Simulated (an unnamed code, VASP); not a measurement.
# One calculation of NaTlTe2, two programs

The input POSCAR:

```
NaTlTe2
1.0
    4.6345929514      0.0000000000      0.0000000000
    0.0000000000      4.6345929514      0.0000000000
    0.0000000000      0.0000000000      7.4229362525
Na Te Tl
1 2 1
Direct
    0.0000000000      0.0000000000      0.0000000000
    0.0000000000      0.5000000000      0.2685705902
    0.5000000000      0.0000000000      0.7314294098
    0.5000000000      0.5000000000      0.5000000000
```

File INCAR.step1:

```
SYSTEM = NaTlTe2
ALGO = Normal
EDIFF = 1E-5
ENCUT = 400
GGA = PE
GGA_COMPAT = .FALSE.
ISIF = 2
ISMEAR = -1
LASPH = .TRUE.
LREAL = .FALSE.
LWAVE = .TRUE.
NBANDS = 24
NELM = 120
PREC = Accurate
SIGMA = 0.02
```

Contents of INCAR.step2:

```
SYSTEM = NaTlTe2
AEXX = 0.3
ALGO = Normal
EDIFF = 1E-6
ENCUT = 400
GGA = PE
GGA_COMPAT = .FALSE.
HFSCREEN = 0.3
ISIF = 2
ISMEAR = -1
ISTART = 1
LASPH = .TRUE.
LCHARG = .TRUE.
LELF = .TRUE.
LHFCALC = .TRUE.
LREAL = .FALSE.
LVHAR = .TRUE.
LWAVE = .FALSE.
NBANDS = 24
NELM = 120
PREC = Accurate
PRECFOCK = Normal
SIGMA = 0.02
```

Contents of KPOINTS:

```
k-points
0
G
  4 4 2
  0 0 0
```

Input for the unnamed code:

```yaml
crystal:
  lattice:
    - [4.6345929514, 0.0, 0.0]
    - [0.0, 4.6345929514, 0.0]
    - [0.0, 0.0, 7.4229362525]
  atoms:
    - { symbol: Na, position: [0.0, 0.0, 0.0] }
    - { symbol: Te, position: [0.0, 0.5, 0.2685705902] }
    - { symbol: Tl, position: [0.5, 0.5, 0.5] }
    - { symbol: Te, position: [0.5, 0.0, 0.7314294098] }
kpoints:
  mp_grid: { grid: [4, 4, 2] }
hamiltonian:
  xc: { exchange: pbe, correlation: pbe, exx: { coeff: 0.3, omega: 0.3 } }
scf:
  occupations: { method: fermi_dirac, width: 0.02 }
  n_extra_bands: 5
output:
  forces: true
  stress: true
  eigenvalues: true
```

Alike in both runs: task single point; functional PBE-based screened hybrid with 30 % exact exchange with a share of 0.3 of exact exchange and HFSCREEN = 0.3; k mesh 4 × 4 × 2; occupations fermi-dirac, width 0.02 eV; no spin polarisation.

|  | VASP | unnamed code |
| --- | --- | --- |
| version | VASP 6.6.1 | unnamed code |
| potentials or method | VASP PAW PBE potentials, release 64 (Na_pv, Te, Tl_d) | plane waves |
| plane-wave cutoff (eV) | 400 | 420 |
| valence electrons in the cell | 32 | 54 |

VASP gave:

| Property | Result |
| --- | --- |
| pressure (GPa) | -0.3 |
| rms of the force components (eV/Å) | 0.065 |

Estimate the unnamed code's values.

pressure (GPa): -0.2; rms of the force components (eV/Å): 0.057.

VASP's potentials were made for PBE, not for PBE-based screened hybrid with 30 % exact exchange. The functional is the same, so the differences come from potentials, cutoffs and numerics. VASP's potentials hold 32 valence electrons a cell and the unnamed code's 54, so a difference there can come from the potentials and not from the codes. The unnamed code's warnings: stress exchange threshold loose, stress scf threshold loose.

The k mesh is coarse, so the values compare programs but aren't converged. Spin-orbit coupling is off throughout.

Cost of the runs:

|  | unnamed code | VASP |
| --- | --- | --- |
| wall time | 34 s | not given |
| run on | 4 threads | 1 core |
| processor | Arm Neoverse V1 | AMD EPYC 7R13 (Zen 3) |
| launch command | `dft run input.yaml --threads 4 --pin off --max-ram 3686MiB --backend cpu --events-out ev --progress --plain --runs-dir out` | `mpirun -np 1 vasp_std > vasp.out` |

Each time is that of a single run on a shared host, so it is rough. A time includes anything else that the run computed. The unnamed code was a development build. These times show the scale of the cost.
